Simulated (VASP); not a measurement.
GaSb: single point with PBE

GaSb:

```xyz
36
Lattice="-4.6677 8.0250 8.6799 4.6677 -8.0250 8.6799 3.1118 5.3500 -5.7866" Properties=species:S:1:pos:R:3 pbc="T T T"
Sb    0.0047   -0.0391    2.9084
Sb    1.5696    2.7198    0.0469
Sb    1.5283   -2.7029    5.7711
Sb    3.1432   -0.0069    2.9273
Sb    3.1066   -5.3090    8.6646
Sb    4.6661   -2.6659    5.7840
Sb   -1.5694    2.7128    5.7566
Sb    0.0461    5.3658    2.8785
Sb    0.0164   -0.0090    8.7453
Sb    1.5994    2.6401    5.7350
Sb    1.5867   -2.7106   11.5606
Sb    3.1276    0.0243    8.6742
Sb   -3.1269    5.3036    8.6614
Sb   -1.5166    8.0258    5.8211
Sb   -1.5610    2.6365   11.5774
Sb    0.0189    5.3816    8.6563
Sb    0.0109   -0.0256   14.5101
Sb    1.5788    2.6757   11.5507
Ga    0.0013    0.0390    0.0215
Ga    1.5731    2.6485   -2.9116
Ga    1.5403   -2.7112    2.8785
Ga    3.0830    0.0082   -0.0319
Ga    3.1160   -5.3043    5.7699
Ga    4.6636   -2.6907    2.9216
Ga   -1.5720    2.7060    2.8854
Ga   -0.0265    5.3289    0.0085
Ga    0.0053    0.0499    5.8239
Ga    1.5226    2.6342    2.8514
Ga    1.6014   -2.6972    8.6999
Ga    3.1503   -0.0143    5.7837
Ga   -3.0655    5.3239    5.8044
Ga   -1.5391    8.0628    2.8785
Ga   -1.4961    2.6807    8.6794
Ga   -0.0313    5.2854    5.7544
Ga   -0.0171   -0.0542   11.5376
Ga    1.5669    2.6506    8.6425
```

This cell differs from its parent crystal: atoms moved at random.

```
Program             : VASP 6.6.1
Task                : single point
Functional          : PBE
Potentials or basis : VASP PAW PBE potentials, release 64 (Sb, Ga_d)
Cutoff              : 330 eV
k mesh              : 1 × 1 × 1
Occupations         : gaussian, width 0.03 eV
Spin                : no spin polarisation
```

```json
{"Pressure": "0.9 GPa", "Largest force": "0.480 eV/Å"}
```

Forces on the atoms (eV/Å):
```
Sb  -0.063  0.140 -0.050
Sb   0.065 -0.049 -0.272
Sb   0.091  0.148  0.067
Sb  -0.047 -0.049 -0.201
Sb  -0.052 -0.162  0.029
Sb   0.058 -0.076  0.143
Sb  -0.043 -0.208  0.112
Sb  -0.113 -0.054  0.097
Sb   0.037  0.000 -0.479
Sb  -0.046  0.054  0.183
Sb   0.082  0.141  0.148
Sb  -0.019 -0.021 -0.042
Sb   0.107  0.130  0.050
Sb  -0.065 -0.072 -0.275
Sb   0.032 -0.033 -0.051
Sb  -0.012 -0.064  0.160
Sb  -0.009  0.069 -0.286
Sb  -0.042  0.000  0.065
Ga   0.042 -0.035  0.041
Ga  -0.090 -0.005  0.048
Ga   0.076  0.082  0.051
Ga  -0.035 -0.054  0.243
Ga   0.035 -0.096  0.044
Ga  -0.070  0.002 -0.187
Ga   0.081 -0.063 -0.003
Ga  -0.030  0.072 -0.106
Ga   0.066 -0.033  0.009
Ga   0.008  0.009  0.148
Ga  -0.080  0.149 -0.151
Ga  -0.013 -0.069  0.077
Ga  -0.050  0.142 -0.154
Ga  -0.033 -0.152  0.118
Ga   0.037  0.011 -0.046
Ga   0.022  0.072  0.072
Ga   0.099  0.037  0.384
Ga  -0.023  0.035  0.013
```

Stress tensor (GPa, compression positive):
```
 0.72 -0.96  0.23
-0.96 -4.88 -0.77
 0.23 -0.77  6.82
```

Levels at points of the mesh, in eV from the Fermi level:
| k point | band 160 | band 161 | band 162 | band 163 | band 164 | band 165 |
| --- | --- | --- | --- | --- | --- | --- |
| (0.00, 0.00, 0.00) | -0.37 | -0.34 | 0.00 | 0.00 | 0.25 | 0.28 |

Run time: 55 s on 8 MPI ranks on Intel(R) Xeon(R) Platinum 8259CL CPU @ 2.50GHz (Skylake/Cascade Lake) (shared host), peak memory 0.17 GiB a rank.

Caveat: the k points lie up to 0.77 Å⁻¹ apart; the cell differs from its parent crystal (atoms moved at random); the cutoff is under 1.25 times the usual one of these potentials, so pressure, stress and relaxed cells hold a basis-set (Pulay) error; spin-orbit coupling is left out, which moves the levels of the heavy elements.
